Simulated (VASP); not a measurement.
# SiC (R3m) in VASP: a series of runs

Runs on SiC. Level: r2SCAN. Tasks: single point.

All numbers are computed with VASP 6.6.1; they aren't measurements. Logs are shortened: lines on timing, memory, paths and dates and some standing lists are left out, and cuts for length are marked.

**1. The cell of the first run**

Symmetry: R3m, No. 160, trigonal system. The conventional cell has a = 3.080 Å, b = 3.080 Å, c = 7.545 Å, α = 90.00°, β = 90.00°, γ = 120.00°. Si (site symmetry 3m) has 4 C at 1.86 to 1.99 Å within 2.5 Å. Within 2.5 Å of C (site symmetry 3m) lie 4 Si at 1.86 to 1.99 Å.

**2. Single point, r2SCAN**

File POSCAR:

```
SiC
1.0
    0.0000000000      2.1781449820      2.1781449820
    2.1781449820      0.0000000000      2.1781449820
    2.1781449820      2.1781449820      0.0000000000
Si C
1 1
Direct
    0.0132532562      0.0132532562      0.0132532562
    0.7500000000      0.7500000000      0.7500000000
```

File INCAR.step1:

```
  PREC = Accurate
  ENCUT = 660
  ISMEAR = 0
  SIGMA = 0.05
  LREAL = F
  LASPH = T
  NELM = 120
  NBANDS = 11
  GGA = PE
  ALGO = Normal
  EDIFF = 1E-5
  LWAVE = T
  LCHARG = F
  GGA_COMPAT = F
```

File INCAR.step2:

```
  PREC = Accurate
  ENCUT = 660
  EDIFF = 1E-6
  ISMEAR = 0
  SIGMA = 0.05
  LREAL = F
  LASPH = T
  NELM = 120
  ALGO = Normal
  ISIF = 2
  LWAVE = F
  LCHARG = T
  METAGGA = R2SCAN
  LMIXTAU = T
  LELF = T
  LVHAR = T
  NBANDS = 11
  ISTART = 1
  GGA_COMPAT = F
```

File KPOINTS:

```
regular mesh
0
Gamma
  10 10 10
```

Potentials or basis: VASP PAW PBE potentials, release 64 (Si, C).

Command:

```bash
$ cat potpaw_PBE.64/Si/POTCAR potpaw_PBE.64/C/POTCAR > POTCAR
$ cp INCAR.step1 INCAR
$ mpirun -np 1 vasp_std > vasp.out
$ cp INCAR.step2 INCAR
$ mpirun -np 1 vasp_std > vasp.out
```

OUTCAR:

```text
PREC = Accurate
   ENCUT = 660
   EDIFF = 1E-6
   ISMEAR = 0
   LREAL = F
   LASPH = T
   NELM = 120
   ISIF = 2
   METAGGA = R2SCAN
   ISTART = 1

 ion  position               nearest neighbor table
   1  0.013  0.013  0.013-   2 1.86   2 1.86   2 1.86   2 1.99
   2  0.750  0.750  0.750-   1 1.86   1 1.86   1 1.86   1 1.99

  LATTYP: Found a face centered cubic cell.
 ALAT       =     4.3562899640

  Lattice vectors:

 A1 = (   0.0000000000,   2.1781449820,   2.1781449820)
 A2 = (   2.1781449820,   0.0000000000,   2.1781449820)
 A3 = (   2.1781449820,   2.1781449820,   0.0000000000)

Analysis of symmetry for initial positions (statically):
=====================================================================
 Subroutine PRICEL returns:
 Original cell was already a primitive cell.

 Routine SETGRP: Setting up the symmetry group for a
 face centered cubic supercell.

 Subroutine GETGRP returns: Found  6 space group operations
 (whereof  6 operations were pure point group operations)
 out of a pool of 48 trial point group operations.

The static configuration has the point symmetry C_3v.

Analysis of symmetry for dynamics (positions and initial velocities):
=====================================================================
 Subroutine PRICEL returns:
 Original cell was already a primitive cell.

 Routine SETGRP: Setting up the symmetry group for a
 face centered cubic supercell.

 Subroutine GETGRP returns: Found  6 space group operations
 (whereof  6 operations were pure point group operations)
 out of a pool of 48 trial point group operations.

The dynamic configuration has the point symmetry C_3v.

 Subroutine INISYM returns: Found  6 space group operations
 (whereof  6 operations are pure point group operations),
 and found     1 'primitive' translations

----------------------------------------------------------------------------------------

                                     Primitive cell

  volume of cell :      20.6676

  direct lattice vectors                    reciprocal lattice vectors
     0.000000000  2.178144982  2.178144982    -0.229553131  0.229553131  0.229553131
     2.178144982  0.000000000  2.178144982     0.229553131 -0.229553131  0.229553131
     2.178144982  2.178144982  0.000000000     0.229553131  0.229553131 -0.229553131

  length of vectors
     3.080362174  3.080362174  3.080362174     0.397597686  0.397597686  0.397597686

  position of ions in fractional coordinates (direct lattice)
     0.013253256  0.013253256  0.013253256
     0.750000000  0.750000000  0.750000000

  ion indices of the primitive-cell ions
   primitive index   ion index
                 1           1
                 2           2

----------------------------------------------------------------------------------------

 KPOINTS: regular mesh

Automatic generation of k-mesh.
 Grid dimensions read from file:
 generate k-points for:   10   10   10

 Generating k-lattice:

  Cartesian coordinates                     Fractional coordinates (reciprocal lattice)
    -0.022955313  0.022955313  0.022955313     0.100000000  0.000000000  0.000000000
     0.022955313 -0.022955313  0.022955313     0.000000000  0.100000000  0.000000000
     0.022955313  0.022955313 -0.022955313     0.000000000  0.000000000  0.100000000

  Length of vectors
     0.039759769  0.039759769  0.039759769

  Shift w.r.t. Gamma in fractional coordinates (k-lattice)
     0.000000000  0.000000000  0.000000000

 Subroutine IBZKPT returns following result:
 ===========================================

 Found    116 irreducible k-points:

 Following reciprocal coordinates:
            Coordinates               Weight
  0.000000  0.000000  0.000000      1.000000
  0.100000  0.000000  0.000000      6.000000
  0.100000  0.100000  0.100000      2.000000
  0.200000  0.000000  0.000000      6.000000
  0.200000  0.200000  0.200000      2.000000
  0.300000  0.000000  0.000000      6.000000
[... 16 lines left out ...]
  0.100000  0.100000 -0.400000      6.000000
  0.500000  0.400000  0.500000      6.000000
 [... further k-points ...]
   k-points           NKPTS =    116   k-points in BZ     NKDIM =    116   number of bands    NBANDS=     11
   number of dos      NEDOS =    301   number of ions     NIONS =      2
   total plane-waves  NPLWV =  21952
   dimension x,y,z NGX =    28 NGY =   28 NGZ =   28
   dimension x,y,z NGXF=    56 NGYF=   56 NGZF=   56
   ions per type =               1   1
   NGX,Y,Z   is equivalent  to a cutoff of  15.11, 15.11, 15.11 a.u.
   NGXF,Y,Z  is equivalent  to a cutoff of  30.22, 30.22, 30.22 a.u.
 SYSTEM =  unknown system
   PREC   = accura    normal or accurate (medium, high low for compatibility)
   ISTART =      1    job   : 0-new  1-cont  2-samecut
   ICHARG =      0    charge: 1-file 2-atom 10-const
   ISPIN  =      1    spin polarized calculation?
   LNONCOLLINEAR =      F non collinear calculations
   LSORBIT =      F    spin-orbit coupling
[... 32 lines left out ...]
   LEPSILON=     F    determine dielectric tensor
   LRPA    =     F    only Hartree local field effects (RPA)
 non-spin polarized calculation
 Gauss-broadening in eV      SIGMA  =   0.05
  energy-cutoff  :      660.00
  volume of cell :       20.67
 maximum number of plane-waves:       821
 NGX is ok and might be reduce to    28
   NGX = 13   NGY = 13   NGZ = 13

 number of electron       8.0000000 magnetization

 Free energy of the ion-electron system (eV)
  ---------------------------------------------------
  ext. energy  EPLUGINS =         0.00000000
  ---------------------------------------------------
  free energy    TOTEN  =       -19.24588415 eV

  energy without entropy =      -19.24588415  energy(sigma->0) =      -19.24588415

 E-fermi :   8.7669     XC(G=0): -11.9398

 val. band max:        8.5379644039   @ k =   0.0000   0.0000   0.0000
 cond. band min:       9.6949582005   @ k =   0.5000   0.5000   0.0000
 fundamental gap:      1.1569937967
 Fermi energy:         8.7668528924

 k-point     1 :       0.0000    0.0000    0.0000
  band No.  band energies     occupation
      1      -8.2008      2.00000
      2       7.6996      2.00000
      3       7.6996      2.00000
      4       8.5380      2.00000
      5      14.7843      0.00000
      6      15.7019      0.00000
      7      15.9654      0.00000
      8      15.9654      0.00000
      9      23.1990      0.00000
     10      23.1990      0.00000
     11      25.5769      0.00000

 k-point     2 :       0.1000    0.0000    0.0000
  band No.  band energies     occupation
      1      -7.9977      2.00000
      2       6.7367      2.00000
      3       7.5590      2.00000
      4       8.3463      2.00000
      5      15.0256      0.00000
      6      15.8308      0.00000
      7      16.2826      0.00000
      8      16.3709      0.00000
      9      22.2171      0.00000
     10      22.2395      0.00000
     11      25.4230      0.00000

 k-point     3 :       0.1000    0.1000    0.1000
  band No.  band energies     occupation
      1      -8.0003      2.00000
      2       7.3841      2.00000
      3       7.5763      2.00000
      4       7.5763      2.00000
      5      15.1336      0.00000
      6      16.0643      0.00000
      7      16.1632      0.00000
      8      16.1632      0.00000
      9      22.4113      0.00000
     10      22.4113      0.00000
     11      25.0401      0.00000

 k-point     4 :       0.2000    0.0000    0.0000
  band No.  band energies     occupation
      1      -7.3982      2.00000
      2       4.5968      2.00000
      3       7.2341      2.00000
      4       7.9904      2.00000
      5      14.7203      0.00000
      6      16.2451      0.00000
      7      16.8422      0.00000
      8      17.4919      0.00000
      9      21.4054      0.00000
     10      21.6730      0.00000
     11      24.4951      0.00000
[... 239 lines left out ...]
 k-point    22 :       0.5000    0.1000    0.0000
  band No.  band energies     occupation
      1      -4.4874      2.00000
      2      -0.6456      2.00000
      3       5.9091      2.00000
      4       6.9233      2.00000
      5      14.1142      0.00000
      6      15.5548      0.00000
      7      16.4050      0.00000
      8      19.6294      0.00000
      9      23.8275      0.00000
     10      26.0511      0.00000
     11      26.7828      0.00000

 k-point    23 :       0.1000    0.1000   -0.4000
  band No.  band energies     occupation
      1      -4.4852      2.00000
      2      -0.6596      2.00000
      3       6.3066      2.00000
      4       6.5126      2.00000
      5      14.0092      0.00000
      6      15.3973      0.00000
      7      16.8744      0.00000
      8      19.5135      0.00000
      9      23.8185      0.00000
     10      25.9827      0.00000
     11      26.7123      0.00000

 k-point    24 :       0.5000    0.4000    0.5000
  band No.  band energies     occupation
      1      -4.6421      2.00000
      2      -0.1992      2.00000
      3       5.9434      2.00000
      4       6.4014      2.00000
      5      14.0790      0.00000
      6      15.4526      0.00000
      7      16.2475      0.00000
      8      19.6171      0.00000
      9      24.2357      0.00000
     10      26.1581      0.00000
     11      26.4681      0.00000

 [... further k-points ...]
[... 5 lines left out ...]
  --------------------------------------------------------------------------------------
  -------------------------------------------------------------------------------------
  Total        0.0817138      0.0817138      0.0817138     -0.3199904     -0.3199904     -0.3199904
  in kB        6.3345507      6.3345507      6.3345507    -24.8060273    -24.8060273    -24.8060273
  external PRESSURE =       6.3345507 kB  Pullay stress =       0.0000000 kB

 VOLUME and BASIS-vectors are now :
 -----------------------------------------------------------------------------
  energy-cutoff  :      660.00
  volume of cell :       20.67
      direct lattice vectors                 reciprocal lattice vectors
     0.000000000  2.178144982  2.178144982    -0.229553131  0.229553131  0.229553131
     2.178144982  0.000000000  2.178144982     0.229553131 -0.229553131  0.229553131
     2.178144982  2.178144982  0.000000000     0.229553131  0.229553131 -0.229553131

 POSITION                                       TOTAL-FORCE (eV/Angst)
 -----------------------------------------------------------------------------------
      0.05774      0.05774      0.05774        -0.919142     -0.919142     -0.919142
      3.26722      3.26722      3.26722         0.919142      0.919142      0.919142
 -----------------------------------------------------------------------------------
    total drift:                               -0.000031     -0.000031     -0.000031

  FREE ENERGIE OF THE ION-ELECTRON SYSTEM (eV)
  ---------------------------------------------------
  free  energy   TOTEN  =       -19.2458841513 eV

  energy  without entropy=      -19.2458841513  energy(sigma->0) =      -19.24588415
```

It took 3.2 min on 1 thread of Intel Xeon 8259CL, shared host; peak memory 0.18 GiB.

What came out:

* Free energy: -19.2459 eV
* Pressure: 0.6 GPa
* Largest force: 1.592 eV/Å
* Band gap on the k mesh: 1.16 eV (least direct gap 4.86 eV)

Forces in eV/Å, atoms in the order of the input:
```
Si  -0.919 -0.919 -0.919
C    0.919  0.919  0.919
```

Caveat: the cell differs from its parent crystal (all Si atoms moved -0.100 Å, as atom 1 towards its neighbour atom 2 (C) at 1.886 Å); the PAW data sets were made with another functional, which shifts forces and pressure a little. A k mesh can miss the band edges.

**3. Single point, r2SCAN**

Edit POSCAR of step 2 so:

```diff
@@ -8,3 +8,3 @@
 Direct
-    0.0132532562      0.0132532562      0.0132532562
+   -0.0099399421     -0.0099399421     -0.0099399421
     0.7500000000      0.7500000000      0.7500000000
```

File INCAR.step1:

```
PREC = Accurate ; ENCUT = 660
ISMEAR = 0 ; SIGMA = 0.05
LREAL = F ; LASPH = T
NELM = 120 ; NBANDS = 11
GGA = PE ; ALGO = Normal
EDIFF = 1E-5 ; LWAVE = T
LCHARG = F ; GGA_COMPAT = F
```

File INCAR.step2:

```
PREC = Accurate ; ENCUT = 660
EDIFF = 1E-6 ; ISMEAR = 0
SIGMA = 0.05 ; LREAL = F
LASPH = T ; NELM = 120
ALGO = Normal ; ISIF = 2
LWAVE = F ; LCHARG = T
METAGGA = R2SCAN ; LMIXTAU = T
LELF = T ; LVHAR = T
NBANDS = 11 ; ISTART = 1
GGA_COMPAT = F
```

KPOINTS is that of step 2.

Potentials or basis: VASP PAW PBE potentials, release 64 (Si, C).

Command:

```bash
$ cat potpaw_PBE.64/Si/POTCAR potpaw_PBE.64/C/POTCAR > POTCAR
$ cp INCAR.step1 INCAR
$ mpirun -np 1 vasp_std > vasp.out
$ cp INCAR.step2 INCAR
$ mpirun -np 1 vasp_std > vasp.out
```

Run time: 3.2 min. Hardware: 1 thread of Intel Xeon 8259CL, shared host; peak memory 0.18 GiB.

It converged, with:

| Quantity | Value |
| --- | --- |
| Free energy | -19.2703 eV |
| Pressure | 0.4 GPa |
| Largest force | 1.714 eV/Å |
| Band gap on the k mesh | 1.50 eV (least direct gap 4.94 eV) |

Forces in eV/Å, atoms in the order of the input:
```
Si   0.989  0.989  0.989
C   -0.989 -0.989 -0.989
```

Stress tensor (GPa, compression positive):
```
0.37 3.16 3.16
3.16 0.37 3.16
3.16 3.16 0.37
```

Levels at points of the mesh, in eV from the valence-band top:
| k point | band 1 | band 2 | band 3 | band 4 | band 5 | band 6 | band 7 | band 8 |
| --- | --- | --- | --- | --- | --- | --- | --- | --- |
| (0.00, 0.00, 0.00) | -16.40 | -0.66 | 0.00 | 0.00 | 6.61 | 7.55 | 7.55 | 7.87 |
| (0.50, 0.00, 0.00) | -12.81 | -8.95 | -1.64 | -1.08 | 5.77 | 7.16 | 7.85 | 10.75 |
| (0.50, 0.50, 0.50) | -12.67 | -9.30 | -1.19 | -1.19 | 5.79 | 7.68 | 7.68 | 10.71 |
| (0.50, 0.50, 0.00) | -11.32 | -8.27 | -3.64 | -3.44 | 1.50 | 4.60 | 14.92 | 14.95 |

Caveat: the cell differs from its parent crystal (all Si atoms moved +0.075 Å, as atom 1 towards its neighbour atom 2 (C) at 1.886 Å); the PAW data sets were made with another functional, which shifts forces and pressure a little. A k mesh can miss the band edges.

**4. Single point, r2SCAN**

Edit POSCAR of step 3 so:

```diff
@@ -8,3 +8,3 @@
 Direct
-   -0.0099399421     -0.0099399421     -0.0099399421
+    0.0066266281      0.0066266281      0.0066266281
     0.7500000000      0.7500000000      0.7500000000
```

File INCAR.step1:

```
PREC = Accurate ; ENCUT = 660
ISMEAR = 0 ; SIGMA = 0.05
LREAL = False ; LASPH = True
NELM = 120 ; NBANDS = 11
GGA = PE ; ALGO = Normal
EDIFF = 1E-5 ; LWAVE = True
LCHARG = False ; GGA_COMPAT = False
```

File INCAR.step2:

```
PREC = Accurate ; ENCUT = 660
EDIFF = 1E-6 ; ISMEAR = 0
SIGMA = 0.05 ; LREAL = False
LASPH = True ; NELM = 120
ALGO = Normal ; ISIF = 2
LWAVE = False ; LCHARG = False
METAGGA = R2SCAN ; LMIXTAU = True
NBANDS = 11 ; ISTART = 1
GGA_COMPAT = False
```

KPOINTS is that of step 3.

Command:

```bash
$ cat potpaw_PBE.64/Si/POTCAR potpaw_PBE.64/C/POTCAR > POTCAR
$ cp INCAR.step1 INCAR
$ mpirun -np 1 vasp_std > vasp.out
$ cp INCAR.step2 INCAR
$ mpirun -np 1 vasp_std > vasp.out
```

It took 2.6 min on 1 thread of Intel Xeon 8259CL, shared host; peak memory 0.18 GiB.

The run converged. Its results:

```yaml
Free_energy: -19.3086 eV
Pressure: -0.1 GPa
Largest_force: 0.887 eV/Å
Band_gap_on_the_k_mesh: 1.44 eV (least direct gap 4.97 eV)
```

Forces on the atoms (eV/Å):
```
Si  -0.512 -0.512 -0.512
C    0.512  0.512  0.512
```

Stress tensor (GPa, compression positive):
```
-0.11 -1.46 -1.46
-1.46 -0.11 -1.46
-1.46 -1.46 -0.11
```

Levels at points of the mesh, in eV from the valence-band top:
| k point | band 2 | band 3 | band 4 | band 5 | band 6 | band 7 |
| --- | --- | --- | --- | --- | --- | --- |
| (0.00, 0.00, 0.00) | -0.43 | -0.43 | 0.00 | 6.55 | 7.48 | 7.64 |
| (0.50, 0.00, 0.00) | -9.17 | -1.55 | -1.17 | 5.71 | 7.29 | 7.72 |
| (0.50, 0.50, 0.50) | -8.93 | -1.48 | -1.48 | 5.73 | 7.39 | 7.39 |
| (0.50, 0.50, 0.00) | -8.34 | -3.70 | -3.53 | 1.44 | 4.54 | 14.86 |

Caveat: the cell differs from its parent crystal (all Si atoms moved -0.050 Å, as atom 1 towards its neighbour atom 2 (C) at 1.886 Å); the PAW data sets were made with another functional, which shifts forces and pressure a little. A k mesh can miss the band edges.

**5. Single point, r2SCAN**

Edit POSCAR of step 4 so:

```diff
@@ -8,3 +8,3 @@
 Direct
-    0.0066266281      0.0066266281      0.0066266281
+   -0.0033133140     -0.0033133140     -0.0033133140
     0.7500000000      0.7500000000      0.7500000000
```

File INCAR.step1:

```
SYSTEM = SiC
PREC = Accurate
ENCUT = 660
ISMEAR = 0
SIGMA = 0.05
LREAL = .FALSE.
LASPH = .TRUE.
NELM = 120
NBANDS = 11
GGA = PE
ALGO = Normal
EDIFF = 1E-5
LWAVE = .TRUE.
LCHARG = .FALSE.
GGA_COMPAT = .FALSE.
```

File INCAR.step2:

```
SYSTEM = SiC
PREC = Accurate
ENCUT = 660
EDIFF = 1E-6
ISMEAR = 0
SIGMA = 0.05
LREAL = .FALSE.
LASPH = .TRUE.
NELM = 120
ALGO = Normal
ISIF = 2
LWAVE = .FALSE.
LCHARG = .FALSE.
METAGGA = R2SCAN
LMIXTAU = .TRUE.
NBANDS = 11
ISTART = 1
GGA_COMPAT = .FALSE.
```

File KPOINTS:

```
regular mesh
0
G
  10 10 10
  0 0 0
```

Command:

```bash
$ cat potpaw_PBE.64/Si/POTCAR potpaw_PBE.64/C/POTCAR > POTCAR
$ cp INCAR.step1 INCAR
$ mpirun -np 1 vasp_std > vasp.out
$ cp INCAR.step2 INCAR
$ mpirun -np 1 vasp_std > vasp.out
```

Run time: 3.4 min. Hardware: 1 thread of Intel Xeon 8259CL, shared host; peak memory 0.18 GiB.

It converged, with:

```
Free energy            : -19.3252 eV
Pressure               : -0.3 GPa
Largest force          : 0.517 eV/Å
Band gap on the k mesh : 1.65 eV (least direct gap 5.02 eV)
```

Forces on the atoms (eV/Å):
```
Si   0.299  0.299  0.299
C   -0.299 -0.299 -0.299
```

Stress tensor (GPa, compression positive):
```
-0.31  0.91  0.91
 0.91 -0.31  0.91
 0.91  0.91 -0.31
```

Levels at points of the mesh, in eV from the valence-band top:
| k point | band 2 | band 3 | band 4 | band 5 | band 6 | band 7 |
| --- | --- | --- | --- | --- | --- | --- |
| (0.00, 0.00, 0.00) | -0.22 | 0.00 | 0.00 | 6.77 | 7.76 | 7.76 |
| (0.50, 0.00, 0.00) | -8.87 | -1.29 | -1.10 | 5.93 | 7.56 | 7.79 |
| (0.50, 0.50, 0.50) | -8.99 | -1.13 | -1.13 | 5.93 | 7.73 | 7.73 |
| (0.50, 0.50, 0.00) | -8.13 | -3.44 | -3.37 | 1.65 | 4.75 | 15.07 |

Caveat: the cell differs from its parent crystal (all Si atoms moved +0.025 Å, as atom 1 towards its neighbour atom 2 (C) at 1.886 Å); the PAW data sets were made with another functional, which shifts forces and pressure a little.

**6. Summary**

| cell | gap on the mesh (eV) | pressure (GPa) | largest force (eV/Å) |
| --- | --- | --- | --- |
| as given, atomic positions A | 1.16 | 0.6 | 1.59 |
| as given, atomic positions B | 1.50 | 0.4 | 1.71 |
| as given, atomic positions C | 1.44 | -0.1 | 0.89 |
| as given, atomic positions D | 1.65 | -0.3 | 0.52 |

Alike in all rows: task single point; level r2SCAN; potentials or basis VASP PAW PBE potentials, release 64 (Si, C); no spin polarisation; k mesh 10 × 10 × 10; cutoff (eV) 660; smearing gaussian 0.05 eV.

Caveats: the PAW data sets were made with another functional, which shifts forces and pressure a little.

Total energies depend on the potentials used, so only differences within one code and one set of settings carry meaning.
